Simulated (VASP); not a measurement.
# Mo7S16 (a cell with a defect) in VASP: electric field gradients with PBE

Aim: the electric field gradients of Mo7S16 (a cell with a defect) with PBE.

Everything below comes from runs of VASP 6.6.1. Logs are shortened: lines on timing, memory, paths and dates and some standing lists are left out, and cuts for length are marked.

### 1 The cell of the first run

The cell holds a defect, 23 atoms: a = 6.338 Å, b = 6.338 Å, c = 12.324 Å, α = 90.00°, β = 90.00°, γ = 120.00°.

### 2 Electric field gradients, PBE, collinear spin (atoms taken out)

File INCAR:

```
PREC = Accurate
ENCUT = 520
EDIFF = 1E-8
ISMEAR = -1
SIGMA = 0.01
LREAL = Auto
LASPH = True
NELM = 150
ALGO = Normal
ISIF = 2
LWAVE = False
LCHARG = False
ISPIN = 2
MAGMOM = 0 0 0 0 0 0 0 0 0 0 0 0.5 0.5 0.5 0 0 0 0 0 0.5 0.5 0.5 0
LORBIT = 11
LMAXMIX = 4
GGA = PE
LEFG = True
NELECT = 196.0
NBANDS = 118
KPAR = 4
```

File KPOINTS:

```
Automatic mesh
0
Gamma
  4 4 2
```

File POSCAR:

```
Mo7S16
1.0
    6.3380000000      0.0000000000      0.0000000000
   -3.1690000000      5.4888690092      0.0000000000
    0.0000000000      0.0000000000     12.3240000000
Mo S
7 16
Direct
    0.1666666666      0.8333333334      0.2500000000
    0.6666666666      0.3333333334      0.2500000000
    0.6666666666      0.8333333334      0.2500000000
    0.3333333334      0.1666666666      0.7500000000
    0.3333333334      0.6666666666      0.7500000000
    0.8333333334      0.1666666666      0.7500000000
    0.8333333334      0.6666666666      0.7500000000
    0.1666666666      0.3333333334      0.6230000000
    0.1666666666      0.8333333334      0.6230000000
    0.6666666666      0.3333333334      0.6230000000
    0.6666666666      0.8333333334      0.6230000000
    0.3333333334      0.1666666666      0.1230000000
    0.3333333334      0.6666666666      0.1230000000
    0.8333333334      0.1666666666      0.1230000000
    0.8333333334      0.6666666666      0.1230000000
    0.1666666666      0.3333333334      0.8770000000
    0.1666666666      0.8333333334      0.8770000000
    0.6666666666      0.3333333334      0.8770000000
    0.6666666666      0.8333333334      0.8770000000
    0.3333333334      0.1666666666      0.3770000000
    0.3333333334      0.6666666666      0.3770000000
    0.8333333334      0.1666666666      0.3770000000
    0.8333333334      0.6666666666      0.3770000000
```

Potentials or basis: VASP PAW PBE potentials, release 64 (Mo_sv, S).

Launch:

```
cat potpaw_PBE.64/Mo_sv/POTCAR potpaw_PBE.64/S/POTCAR > POTCAR
mpirun -np 4 vasp_std > vasp.out
```

OUTCAR:

```text
PREC = Accurate
   ENCUT = 520
   EDIFF = 1E-8
   ISMEAR = -1
   LREAL = Auto
   LASPH = True
   NELM = 150
   ISIF = 2
   ISPIN = 2
   LORBIT = 11
   GGA = PE
   NELECT = 196.0

 ion  position               nearest neighbor table
   1  0.167  0.833  0.250-  15 2.41  23 2.41  20 2.41  12 2.41  21 2.41  13 2.41   3 3.17   3 3.17
                             2 3.17   2 3.17
   2  0.667  0.333  0.250-  12 2.41  20 2.41  15 2.41  23 2.41  22 2.41  14 2.41   1 3.17   3 3.17
                             3 3.17   1 3.17
   3  0.667  0.833  0.250-  13 2.41  21 2.41  14 2.41  22 2.41  15 2.41  23 2.41   1 3.17   1 3.17
                             2 3.17   2 3.17
   4  0.333  0.167  0.750-  10 2.41  18 2.41  17 2.41   9 2.41   8 2.41  16 2.41   6 3.17   6 3.17
                             7 3.17   5 3.17   5 3.17   7 3.17
   5  0.333  0.667  0.750-  11 2.41  19 2.41  16 2.41   8 2.41  17 2.41   9 2.41   7 3.17   7 3.17
                             4 3.17   4 3.17   6 3.17   6 3.17
   6  0.833  0.167  0.750-   8 2.41  16 2.41  11 2.41  19 2.41  18 2.41  10 2.41   4 3.17   4 3.17
                             7 3.17   7 3.17   5 3.17   5 3.17
   7  0.833  0.667  0.750-   9 2.41  17 2.41  10 2.41  18 2.41  11 2.41  19 2.41   5 3.17   5 3.17
                             6 3.17   6 3.17   4 3.17   4 3.17
   8  0.167  0.333  0.623-   6 2.41   5 2.41   4 2.41
   9  0.167  0.833  0.623-   7 2.41   4 2.41   5 2.41
  10  0.667  0.333  0.623-   4 2.41   7 2.41   6 2.41
  11  0.667  0.833  0.623-   5 2.41   6 2.41   7 2.41
  12  0.333  0.167  0.123-   2 2.41   1 2.41
  13  0.333  0.667  0.123-   3 2.41   1 2.41
  14  0.833  0.167  0.123-   3 2.41   2 2.41
  15  0.833  0.667  0.123-   1 2.41   2 2.41   3 2.41
  16  0.167  0.333  0.877-   6 2.41   5 2.41   4 2.41
  17  0.167  0.833  0.877-   7 2.41   4 2.41   5 2.41
  18  0.667  0.333  0.877-   4 2.41   7 2.41   6 2.41
  19  0.667  0.833  0.877-   5 2.41   6 2.41   7 2.41
  20  0.333  0.167  0.377-   2 2.41   1 2.41
  21  0.333  0.667  0.377-   3 2.41   1 2.41
  22  0.833  0.167  0.377-   3 2.41   2 2.41
  23  0.833  0.667  0.377-   1 2.41   2 2.41   3 2.41

  LATTYP: Found a hexagonal cell.
 ALAT       =     6.3380000000
 C/A-ratio  =     1.9444619754

  Lattice vectors:

 A1 = (   6.3380000000,   0.0000000000,   0.0000000000)
 A2 = (  -3.1690000000,   5.4888690092,   0.0000000000)
 A3 = (   0.0000000000,   0.0000000000,  12.3240000000)

Analysis of symmetry for initial positions (statically):
=====================================================================
 Subroutine PRICEL returns:
 Original cell was already a primitive cell.
[... 2054 lines left out ...]
     -1.58450      4.57406      3.08100         0.366660      0.211691      0.000000
      3.16900      1.82962      3.08100        -0.000000     -0.423383      0.000000
      1.58450      4.57406      3.08100        -0.366660      0.211691      0.000000
      1.58450      0.91481      9.24300        -0.029828      0.017221      0.000000
      0.00000      3.65925      9.24300         0.000000     -0.034442      0.000000
      4.75350      0.91481      9.24300         0.029828      0.017221      0.000000
[... 15 lines left out ...]
      4.75350      0.91481      4.64615         0.069261      0.039988     -0.453625
      3.16900      3.65925      4.64615         0.000000     -0.000000     -0.189242
 -----------------------------------------------------------------------------------
    total drift:                                0.000007     -0.000004      0.000000

  FREE ENERGIE OF THE ION-ELECTRON SYSTEM (eV)
  ---------------------------------------------------
  free  energy   TOTEN  =      -142.6504976336 eV

  energy  without entropy=     -142.6448106115  energy(sigma->0) =     -142.64765412

 Electric field gradients (V/A^2)
---------------------------------------------------------------------
 ion       V_xx      V_yy      V_zz      V_xy      V_xz      V_yz
---------------------------------------------------------------------
   1      50.745    41.884   -92.629     7.672    -0.000     0.000
   2      37.455    55.174   -92.629    -0.001     0.000    -0.000
   3      50.745    41.884   -92.629    -7.674     0.000     0.000
   4      39.494    40.241   -79.734     0.647    -0.000    -0.000
   5      40.616    39.118   -79.734    -0.001     0.000    -0.000
   6      39.494    40.241   -79.734    -0.649    -0.000     0.000
[... 15 lines left out ...]
  22      10.399    18.433   -28.832    -6.957     7.700     4.446
  23      23.053    23.054   -46.107     0.000    -0.000     0.000
---------------------------------------------------------------------

 Electric field gradients after diagonalization (V/A^2)
 (convention: |V_zz| > |V_xx| > |V_yy|)
----------------------------------------------------------------------
 ion       V_xx      V_yy      V_zz     asymmetry (V_yy - V_xx)/ V_zz
----------------------------------------------------------------------
   1      55.174    37.455   -92.629       0.191
   2      55.174    37.455   -92.629       0.191
   3      55.176    37.453   -92.629       0.191
   4      40.614    39.120   -79.734       0.019
   5      40.616    39.118   -79.734       0.019
   6      40.616    39.118   -79.734       0.019
[... 15 lines left out ...]
  22      22.450     8.500   -30.950       0.451
  23      23.054    23.053   -46.107       0.000
----------------------------------------------------------------------

           NMR quadrupolar parameters

 Cq : quadrupolar parameter    Cq=e*Q*V_zz/h
 eta: asymmetry parameters     (V_yy - V_xx)/ V_zz
 Q  : nuclear electric quadrupole moment in mb (millibarn)
----------------------------------------------------------------------
 ion       Cq(MHz)       eta       Q (mb)
----------------------------------------------------------------------
   1      -0.224       0.191       1.000
   2      -0.224       0.191       1.000
   3      -0.224       0.191       1.000
   4      -0.193       0.019       1.000
   5      -0.193       0.019       1.000
   6      -0.193       0.019       1.000
[... 15 lines left out ...]
  22      -0.075       0.451       1.000
  23      -0.111       0.000       1.000
----------------------------------------------------------------------

 total charge

# of ion       s       p       d       tot
------------------------------------------
    1        2.297   6.215   3.941  12.454
    2        2.297   6.215   3.941  12.454
    3        2.297   6.215   3.941  12.454
    4        2.292   6.222   4.002  12.516
    5        2.292   6.222   4.002  12.516
    6        2.292   6.222   4.002  12.516
[... 15 lines left out ...]
   22        1.369   2.325   0.000   3.694
   23        1.361   2.370   0.000   3.730
--------------------------------------------------
tot         37.964  81.028  27.838 146.831

 magnetization (x)

# of ion       s       p       d       tot
------------------------------------------
    1        0.001   0.001   0.051   0.053
    2        0.001   0.001   0.051   0.053
    3        0.001   0.001   0.051   0.053
    4        0.000   0.000   0.007   0.007
    5        0.000   0.000   0.007   0.007
    6        0.000   0.000   0.007   0.007
[... 15 lines left out ...]
   22        0.000   0.007   0.000   0.008
   23        0.000   0.000   0.000   0.000
--------------------------------------------------
tot          0.006   0.052   0.187   0.246
```

OSZICAR:

```text
N       E                     dE             d eps       ncg     rms          rms(c)
DAV:   1     0.181821065850E+04    0.18182E+04   -0.10734E+05  4136   0.156E+03
DAV:   2    -0.229278900345E+02   -0.18411E+04   -0.17854E+04  4454   0.394E+02
[... 15 lines left out ...]
DAV:  18    -0.142650499290E+03    0.86236E-06   -0.13850E-05  4328   0.165E-02    0.169E-02
DAV:  19    -0.142650497645E+03    0.16448E-05   -0.79838E-06  4688   0.764E-03    0.895E-03
DAV:  20    -0.142650497248E+03    0.39671E-06   -0.42664E-06  5024   0.454E-03    0.486E-03
DAV:  21    -0.142650497415E+03   -0.16630E-06   -0.13915E-06  4928   0.264E-03    0.320E-03
DAV:  22    -0.142650497637E+03   -0.22214E-06   -0.65354E-07  4608   0.175E-03    0.219E-03
DAV:  23    -0.142650497634E+03    0.31796E-08   -0.90318E-08  3856   0.739E-04
   1 F= -.14265050E+03 E0= -.14264765E+03  d E =-.568702E-02  mag=     0.3257
```

Run time: 9.9 min. Hardware: 4 MPI ranks of Intel Xeon Platinum 8259CL at 2.50GHz (Skylake/Cascade Lake), shared host; peak memory 1 GiB.

What came out:

| Property | Result |
| --- | --- |
| Free energy | -142.6505 eV |
| Largest force | 0.461 eV/Å |
| Net moment | 0.33 μB per cell |
| Site moments | Mo +0.05, +0.01 (each value once); S +0.00, +0.01 (each value once) μB |
| Largest electric field gradient by atom | Mo -92.6, -79.7, -77.8 (each value once); S -51.5, -50.1, -30.9, -46.1 (each value once) V/Å² |
| Valence electrons inside the program's atomic spheres | Mo 12.45, 12.52 (each value once); S 3.72, 3.69, 3.73 (each value once) |

Forces on the atoms (eV/Å):
```
Mo   0.367  0.212  0.000
Mo   0.000 -0.423  0.000
Mo  -0.367  0.212  0.000
Mo  -0.030  0.017  0.000
Mo   0.000 -0.034  0.000
Mo   0.030  0.017  0.000
Mo   0.000  0.000  0.000
S    0.000  0.000 -0.092
S    0.030  0.017 -0.178
S    0.000 -0.034 -0.178
S   -0.030  0.017 -0.178
S   -0.069  0.040  0.454
S    0.000 -0.080  0.454
S    0.069  0.040  0.454
S    0.000  0.000  0.189
S    0.000  0.000  0.092
S    0.030  0.017  0.178
S    0.000 -0.034  0.178
S   -0.030  0.017  0.178
S   -0.069  0.040 -0.454
S    0.000 -0.080 -0.454
S    0.069  0.040 -0.454
S    0.000  0.000 -0.189
```

Levels at points of the mesh, in eV from the Fermi level:
Spin up:
| k point | band 94 | band 95 | band 96 | band 97 | band 98 | band 99 | band 100 | band 101 | band 102 | band 103 |
| --- | --- | --- | --- | --- | --- | --- | --- | --- | --- | --- |
| (0.00, 0.00, 0.00) | -0.98 | -0.87 | -0.54 | -0.54 | 0.31 | 0.31 | 0.47 | 0.48 | 0.48 | 0.68 |
| (0.50, 0.00, 0.00) | -1.43 | -1.30 | -1.19 | -0.08 | -0.04 | -0.01 | 0.18 | 0.38 | 0.39 | 0.43 |
| (0.00, 0.00, 0.50) | -0.99 | -0.93 | -0.54 | -0.54 | 0.33 | 0.33 | 0.47 | 0.49 | 0.49 | 0.78 |
| (0.50, 0.00, 0.50) | -1.46 | -1.27 | -1.26 | -0.11 | -0.04 | 0.18 | 0.24 | 0.41 | 0.45 | 0.53 |
Spin down:
```
           k point  band 96  band 97  band 98  band 99  band 100  band 101
(0.00, 0.00, 0.00)    -0.49    -0.49     0.34     0.34      0.48      0.49
(0.50, 0.00, 0.00)    -1.17    -0.03    -0.01     0.02      0.22      0.39
(0.00, 0.00, 0.50)    -0.49    -0.49     0.35     0.35      0.48      0.50
(0.50, 0.00, 0.50)    -1.23    -0.08     0.02     0.22      0.28      0.42
```

Electric field gradients, principal values (V/Å²):
| atom | least | middle | greatest (by size) |
| --- | --- | --- | --- |
| 1 Mo | 37.455 | 55.174 | -92.629 |
| 2 Mo | 37.455 | 55.174 | -92.629 |
| 3 Mo | 37.453 | 55.176 | -92.629 |
| 4 Mo | 39.120 | 40.614 | -79.734 |
| 5 Mo | 39.118 | 40.616 | -79.734 |
| 6 Mo | 39.118 | 40.616 | -79.734 |
| 7 Mo | 38.882 | 38.884 | -77.766 |
| 8 S | 25.765 | 25.767 | -51.532 |
| 9 S | 24.825 | 25.306 | -50.131 |
| 10 S | 24.825 | 25.306 | -50.131 |
| 11 S | 24.826 | 25.305 | -50.131 |
| 12 S | 8.499 | 22.451 | -30.950 |
| 13 S | 8.500 | 22.450 | -30.950 |
| 14 S | 8.500 | 22.450 | -30.950 |
| 15 S | 23.053 | 23.054 | -46.107 |
| 16 S | 25.765 | 25.767 | -51.532 |
| 17 S | 24.825 | 25.306 | -50.131 |
| 18 S | 24.825 | 25.306 | -50.131 |
| 19 S | 24.826 | 25.305 | -50.131 |
| 20 S | 8.499 | 22.451 | -30.950 |
| 21 S | 8.500 | 22.450 | -30.950 |
| 22 S | 8.500 | 22.450 | -30.950 |
| 23 S | 23.053 | 23.054 | -46.107 |

Caveat: the cell carries a net charge on a neutralising background, which shifts energy and pressure; the cell differs from its parent crystal (atoms taken out); the cell is charged against a uniform background, so pressure and absolute levels hang on convention; without QUAD_EFG the Cq values of the log hold for a quadrupole moment of 1 mb, not for the nuclei.
